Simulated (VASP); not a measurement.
# W in VASP: a series of runs, part 2 of 2

VASP 6.6.1.

## (3) Single point, PBEsol

INCAR

```
  PREC = Accurate
  ENCUT = 520
  EDIFF = 1E-6
  ISMEAR = 0
  SIGMA = 0.1
  LREAL = False
  LASPH = True
  NELM = 100
  ALGO = Fast
  ISIF = 2
  LWAVE = False
  LCHARG = True
  GGA = PS
  LELF = True
  LVHAR = True
  NBANDS = 28
```

KPOINTS

```
regular mesh
0
Gamma
  14 14 14
```

POSCAR

```
W
1.0
    0.0000000000      0.0000000000     -3.1529235963
   -3.1529235963      0.0000000000      0.0000000000
    1.5764617982      4.7354063429      1.5764617982
W
3
Direct
    0.6666666667      0.6666666667      0.3333333333
    0.0000000000      0.0000000000      0.0000000000
    0.3333333333      0.3333333333      0.6666666667
```

Potentials or basis: VASP PAW PBE potentials, release 64 (W_sv).

Command:

```sh
$ cat potpaw_PBE.64/W_sv/POTCAR > POTCAR
$ mpirun -np 1 vasp_std > vasp.out
```

OUTCAR:

```text
PREC = Accurate
   ENCUT = 520
   EDIFF = 1E-6
   ISMEAR = 0
   LREAL = False
   LASPH = True
   NELM = 100
   ISIF = 2
   GGA = PS

 ion  position               nearest neighbor table
   1  0.667  0.667  0.333-   2 2.73   3 2.73   2 2.73   2 2.73   2 2.73   3 2.73   3 2.73   3 2.73
                             3 3.16   2 3.16
   2  0.000  0.000  0.000-   1 2.73   3 2.73   1 2.73   1 2.73   3 2.73   3 2.73   1 2.73   3 2.73
                             1 3.16   3 3.16
   3  0.333  0.333  0.667-   2 2.73   1 2.73   2 2.73   2 2.73   2 2.73   1 2.73   1 2.73   1 2.73
                             1 3.16   2 3.16
[... 7 lines left out ...]
 A1 = (   1.5764617981,  -4.7354063429,  -1.5764617982)
 A2 = (  -1.5764617982,  -4.7354063429,   1.5764617981)
 A3 = (  -1.5764617981,   4.7354063429,  -1.5764617981)

Analysis of symmetry for initial positions (statically):
=====================================================================
 Subroutine PRICEL returns following result:

  LATTYP: Found a body centered tetragonal cell.
 ALAT       =     3.1529235958
 C/A-ratio  =     1.0012730934

  Lattice vectors:

 A1 = (   1.5764617983,  -1.5784687808,  -1.5764617980)
 A2 = (  -1.5764617985,  -1.5784687813,   1.5764617978)
 A3 = (  -1.5764617978,   1.5784687813,  -1.5764617978)

   3 primitive cells build up your supercell.

 Routine SETGRP: Setting up the symmetry group for a
 body centered tetragonal supercell.

 Subroutine GETGRP returns: Found 16 space group operations
 (whereof 16 operations were pure point group operations)
 out of a pool of 16 trial point group operations.

The static configuration has the point symmetry D_4h.

Analysis of symmetry for dynamics (positions and initial velocities):
=====================================================================
 Subroutine PRICEL returns following result:

  LATTYP: Found a body centered tetragonal cell.
 ALAT       =     3.1529235958
 C/A-ratio  =     1.0012730934

[... 124 lines left out ...]
   NELECT =      42.0000    total number of electrons
   NUPDOWN=      -1.0000    fix difference up-down
   EMIN   =  10.00;   EMAX   =-10.00  energy-range for DOS
   EFERMI =   0.00;   METHOD = LEGACY
   ISMEAR =     0;   SIGMA  =   0.10  broadening in eV -4-tet -1-fermi 0-gaus
   EFERMI_NEDOS =   21; number of points for ismear=-14 and -15
   IALGO  =     68    algorithm
   IMIX   =      4    mixing-type and parameters
     AMIX     =   0.40;   BMIX     =  1.00
     AMIX_MAG =   1.60;   BMIX_MAG =  1.00
  volume/ion in A,a.u.               =      15.69       105.89
  Fermi-wavevector in a.u.,A,eV,Ry     =   1.576025  2.978256 33.794913  2.483856
  Thomas-Fermi vector in A             =   2.676921
   LORBIT       =      0    0 simple, 1 ext, 2 COOP (PROOUT), +10 PAW based schemes
   GGA     = PS    functional components
   LHFCALC =     F    Hartree Fock is set to
   AEXX    =    0.0000 exact exchange contribution
   IVDW    =     0    specifies the selected vdW correction
   LEPSILON=     F    determine dielectric tensor
   LRPA    =     F    only Hartree local field effects (RPA)
 non-spin polarized calculation
 RMM-DIIS sequential band-by-band and
 Gauss-broadening in eV      SIGMA  =   0.10
  energy-cutoff  :      520.00
  volume of cell :       47.07
 maximum number of plane-waves:      1288
   NGX = 11   NGY = 11   NGZ = 19

 number of electron      42.0000000 magnetization

 Free energy of the ion-electron system (eV)
  ---------------------------------------------------
  ext. energy  EPLUGINS =         0.00000000
  ---------------------------------------------------
  free energy    TOTEN  =       -41.41704761 eV

  energy without entropy =      -41.40951331  energy(sigma->0) =      -41.41328046

 E-fermi :  11.4714     XC(G=0): -13.8191

 val. band max:       11.4703066978   @ k =   0.2857   0.0000   0.0000
 cond. band min:      11.4716924122   @ k =   0.3571   0.0000   0.0000
 fundamental gap:      0.0013857144
 Fermi energy:        11.4714182584

 k-point     1 :       0.0000    0.0000    0.0000
  band No.  band energies     occupation
      1     -62.7136      2.00000
      2     -62.5229      2.00000
      3     -62.5229      2.00000
      4     -27.1442      2.00000
      5     -27.1442      2.00000
      6     -26.9517      2.00000
[... 733 lines left out ...]
     27      14.7802      0.00000
     28      15.2579      0.00000

 [... further k-points ...]
[... 5 lines left out ...]
  --------------------------------------------------------------------------------------
  -------------------------------------------------------------------------------------
  Total        0.1902525      0.1914098      0.1902525      0.0000000      0.0000000      0.0000000
  in kB        6.4752524      6.5146420      6.4752524      0.0000000      0.0000000      0.0000000
  external PRESSURE =       6.4883823 kB  Pullay stress =       0.0000000 kB

 VOLUME and BASIS-vectors are now :
 -----------------------------------------------------------------------------
  energy-cutoff  :      520.00
  volume of cell :       47.07
      direct lattice vectors                 reciprocal lattice vectors
     0.000000000  0.000000000 -3.152923596     0.000000000  0.105587560 -0.317165948
    -3.152923596  0.000000000  0.000000000    -0.317165948  0.105587560  0.000000000
     1.576461798  4.735406343  1.576461798     0.000000000  0.211175119  0.000000000

 POSITION                                       TOTAL-FORCE (eV/Angst)
 -----------------------------------------------------------------------------------
     -1.57646      1.57847     -1.57646         0.000000      0.000000      0.000000
      0.00000      0.00000      0.00000         0.000000      0.000000      0.000000
      0.00000      3.15694      0.00000        -0.000000     -0.000000     -0.000000
 -----------------------------------------------------------------------------------
    total drift:                               -0.000000      0.000000     -0.000000

  FREE ENERGIE OF THE ION-ELECTRON SYSTEM (eV)
  ---------------------------------------------------
  free  energy   TOTEN  =       -41.4170476050 eV

  energy  without entropy=      -41.4095133068  energy(sigma->0) =      -41.41328046
```

OSZICAR:

```text
N       E                     dE             d eps       ncg     rms          rms(c)
DAV:   1     0.474136979148E+03    0.47414E+03   -0.23887E+04 13680   0.177E+03
DAV:   2    -0.218819828641E+02   -0.49602E+03   -0.48543E+03 14420   0.537E+02
DAV:   3    -0.430556229353E+02   -0.21174E+02   -0.20512E+02 15896   0.107E+02
DAV:   4    -0.434758579939E+02   -0.42024E+00   -0.41599E+00 16072   0.142E+01
DAV:   5    -0.434808095489E+02   -0.49516E-02   -0.49464E-02 14972   0.168E+00    0.382E+01
RMM:   6    -0.418515358788E+02    0.16293E+01   -0.20125E+00 13955   0.999E+00    0.158E+01
RMM:   7    -0.414206150328E+02    0.43092E+00   -0.17090E+00 14797   0.841E+00    0.126E+00
RMM:   8    -0.414154181497E+02    0.51969E-02   -0.11259E-01 16753   0.193E+00    0.470E-01
RMM:   9    -0.414168561693E+02   -0.14380E-02   -0.25118E-02 16406   0.939E-01    0.256E-01
RMM:  10    -0.414169645019E+02   -0.10833E-03   -0.36866E-03 16914   0.446E-01    0.125E-01
RMM:  11    -0.414170321826E+02   -0.67681E-04   -0.94821E-04 18005   0.203E-01    0.250E-02
RMM:  12    -0.414170442203E+02   -0.12038E-04   -0.13104E-04 18112   0.885E-02    0.223E-02
RMM:  13    -0.414170472429E+02   -0.30225E-05   -0.35613E-05 15727   0.443E-02    0.540E-03
RMM:  14    -0.414170476050E+02   -0.36217E-06   -0.67941E-06 14091   0.234E-02
   1 F= -.41417048E+02 E0= -.41413280E+02  d E =-.753430E-02
```

stdout:

```text
POSCAR found type information on POSCAR W
 POSCAR found :  1 types and       3 ions
 scaLAPACK will be used
 -----------------------------------------------------------------------------
|                                                                             |
|                                                                             |
|     You enforced a specific xc type in the INCAR file but a different       |
|     I HOPE YOU KNOW WHAT YOU ARE DOING!                                     |
|                                                                             |
 -----------------------------------------------------------------------------

 LDA part: xc-table for (Slater+PW92), standard interpolation
 POSCAR, INCAR and KPOINTS ok, starting setup
 FFT: planning ... GRIDC
 FFT: planning ... GRID_SOFT
 FFT: planning ... GRID
 WAVECAR not read
 entering main loop
WARNING in EDDRMM: call to ZHEGV failed, returncode =   8  4     28
WARNING in EDDRMM: call to ZHEGV failed, returncode =   8  4     26
WARNING in EDDRMM: call to ZHEGV failed, returncode =   6  3     26
WARNING in EDDRMM: call to ZHEGV failed, returncode =   6  3     27
WARNING in EDDRMM: call to ZHEGV failed, returncode =   8  4     26
WARNING in EDDRMM: call to ZHEGV failed, returncode =   8  4     25
```

Wall time 3.3 min (1 thread of AMD EPYC 9R14 (Zen 4), shared host); peak memory 0.3 GiB.

Results:

```
Free energy            : -41.4170 eV
Pressure               : 0.6 GPa
Band gap on the k mesh : zero (band 21 reaches 12.92 eV, above the bottom of band 22 at 10.50 eV)
```

Caveat: the PAW data sets were made with another functional, which shifts forces and pressure a little; spin-orbit coupling is left out, which moves the levels of the heavy elements.
